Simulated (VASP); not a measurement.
Set up this calculation in VASP 6.6.1, as the native input.

```yaml
Task: relaxation of cell and atoms
Functional: PBEsol
Potentials_or_basis: VASP PAW PBE potentials, release 64 (Rh_pv)
Cutoff: 600 eV
k_mesh: 18 × 18 × 6
Occupations: gaussian, width 0.1 eV
Spin: no spin polarisation
Target_pressure: 3 GPa
Dipole_correction: no
Further_INCAR_settings: ALGO = Fast; EDIFF = 1e-06; IBRION = 2; EDIFFG = -0.008; NSW = 70; ISIF = 3
```

The structure of Rh lies in POSCAR:

```
Rh
1.0
    2.6504116192      0.0000000000      0.0000000000
   -1.3252058096      2.2953237927      0.0000000000
    0.0000000000      0.0000000000      8.6455258956
Rh
4
Direct
    0.0000000000      0.0000000000      0.0000000000
    0.3333333333      0.6666666667      0.2500000000
    0.0000000000      0.0000000000      0.5000000000
    0.6666666667      0.3333333333      0.7500000000
```

This isn't the form of Rh at room conditions, which is fcc.

The input as run:

INCAR

```
PREC = Accurate
ENCUT = 600
EDIFF = 1E-6
ISMEAR = 0
SIGMA = 0.1
LREAL = False
LASPH = True
NELM = 60
ALGO = Fast
ISIF = 3
LWAVE = False
LCHARG = False
GGA = PS
IBRION = 2
NSW = 70
EDIFFG = -0.008
PSTRESS = 30.0
```

KPOINTS

```
regular mesh
0
Gamma
  18 18 6
```

Potentials or basis: VASP PAW PBE potentials, release 64 (Rh_pv).

Run with:

```bash
$ cat potpaw_PBE.64/Rh_pv/POTCAR > POTCAR
$ mpirun -np 1 vasp_std > vasp.out
```

Results of the run:

The relaxed volume is 13.38 Å³/atom. The relaxed cell is a = 2.666 Å, b = 2.666 Å, c = 8.695 Å, α = 90.00°, β = 90.00°, γ = 120.00°, the space group after relaxing (to 0.1 Å) is P6_3/mmc (No. 194) and the energy change on relaxing (the run minimises the enthalpy) is -8.4 meV/atom. The ionic steps are 7 and the pressure after relaxing is 3.1 GPa. The band gap on the k mesh is zero (bands 30 and 31 overlap by 2.10 eV).

Caveat: the cell is relaxed towards a set pressure, so the run minimises the enthalpy, not the energy; the highest band is partly filled, so the run has too few bands; the PAW data sets were made with another functional, which shifts forces and pressure a little.

Wall time 19 min on 1 thread of Intel(R) Xeon(R) Platinum 8259CL CPU @ 2.50GHz (Skylake/Cascade Lake) (shared host), peak memory 0.38 GiB.
